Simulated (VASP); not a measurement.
Set up this calculation in VASP 6.6.1, as the native input.

```
Task                   : single point
Functional             : PBEsol
Potentials or basis    : VASP PAW PBE potentials, release 64 (Ba_sv, B)
Cutoff                 : 500 eV
k mesh                 : 10 × 10 × 10
Occupations            : gaussian, width 0.05 eV
Spin                   : no spin polarisation
Dipole correction      : no
Further INCAR settings : ALGO = Normal; EDIFF = 1e-06; NBANDS = 14
```

The structure of BaB lies in POSCAR:

```
BaB
1.0
    0.0000000000      3.0358573356      3.0358573356
    3.0358573356      0.0000000000      3.0358573356
    3.0358573356      3.0358573356      0.0000000000
Ba B
1 1
Direct
    0.5000000000      0.5000000000      0.5000000000
    0.0000000000      0.0000000000      0.0000000000
```

The input as run:

INCAR

```
SYSTEM = BaB
ALGO     = Normal         ! electronic algorithm
EDIFF    = 1E-6           ! SCF threshold, eV
ENCUT    = 500            ! plane-wave cutoff, eV
GGA      = PS             ! functional
GGA_COMPAT= .False.      
ISIF     = 2              ! what is computed and relaxed
ISMEAR   = 0              ! smearing method
LASPH    = .True.         ! aspherical terms in the spheres
LCHARG   = .False.        ! write CHGCAR
LREAL    = .False.        ! projectors in reciprocal space
LWAVE    = .False.        ! write WAVECAR
NBANDS   = 14             ! bands
NELM     = 120            ! most SCF steps
PREC     = Accurate       ! precision mode
SIGMA    = 0.05           ! smearing width, eV
```

KPOINTS

```
k-points
0
Gamma
  10 10 10
  0 0 0
```

Potentials or basis: VASP PAW PBE potentials, release 64 (Ba_sv, B).

The run is started by

```sh
$ cat potpaw_PBE.64/Ba_sv/POTCAR potpaw_PBE.64/B/POTCAR > POTCAR
$ mpirun -np 1 vasp_std > vasp.out
```

It gave:

The pressure is 0.1 GPa. The band gap on the k mesh is zero (an odd number of electrons rules out a gap without spin polarisation).

Caveat: the PAW data sets were made with another functional, which shifts forces and pressure a little; spin-orbit coupling is left out, which moves the levels of the heavy elements; an odd number of electrons without spin polarisation forces a metal; a magnetic or distorted state may lie lower.

Wall time 17 s on 1 thread of Intel Xeon 8481C, with other jobs on the host, peak memory 0.19 GiB.
